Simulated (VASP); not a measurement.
Here is a VASP 6.6.1 calculation.

INCAR

```
PREC     = Accurate       # precision mode
ENCUT    = 500            # plane-wave cutoff, eV
EDIFF    = 1E-6           # SCF threshold, eV
ISMEAR   = 0              # smearing method
SIGMA    = 0.05           # smearing width, eV
LREAL    = F              # projectors in reciprocal space
LASPH    = T              # aspherical terms in the spheres
NELM     = 120            # most SCF steps
ALGO     = Normal         # electronic algorithm
ISIF     = 2              # what is computed and relaxed
LWAVE    = F              # write WAVECAR
LCHARG   = F              # write CHGCAR
GGA      = PE             # functional
NBANDS   = 16             # bands
GGA_COMPAT= F
```

Contents of KPOINTS:

```
regular mesh
0
Gamma
  6 6 6
```

The input POSCAR:

```
AgCl
1.0
    0.0000000000      3.0206907374      3.0206907374
    3.0206907374      0.0000000000      3.0206907374
    3.0206907374      3.0206907374      0.0000000000
Ag Cl
1 1
Direct
    0.0000000000      0.0000000000      0.0000000000
    0.2500000000      0.2500000000      0.2500000000
```

Potentials or basis: VASP PAW PBE potentials, release 64 (Ag, Cl).

Command:

```console
$ cat potpaw_PBE.64/Ag/POTCAR potpaw_PBE.64/Cl/POTCAR > POTCAR
$ mpirun -np 1 vasp_std > vasp.out
```

Question: Estimate the band gap on the k mesh.

Answer: 1.28 eV.

Question: Predict the pressure.

Answer: 0.2 GPa.

The PBE single point behind this (2 atoms in its input) took 11 s of wall time on one MPI rank of AMD EPYC 7R43 (Zen 3). The host was shared with other jobs, which can slow a run.
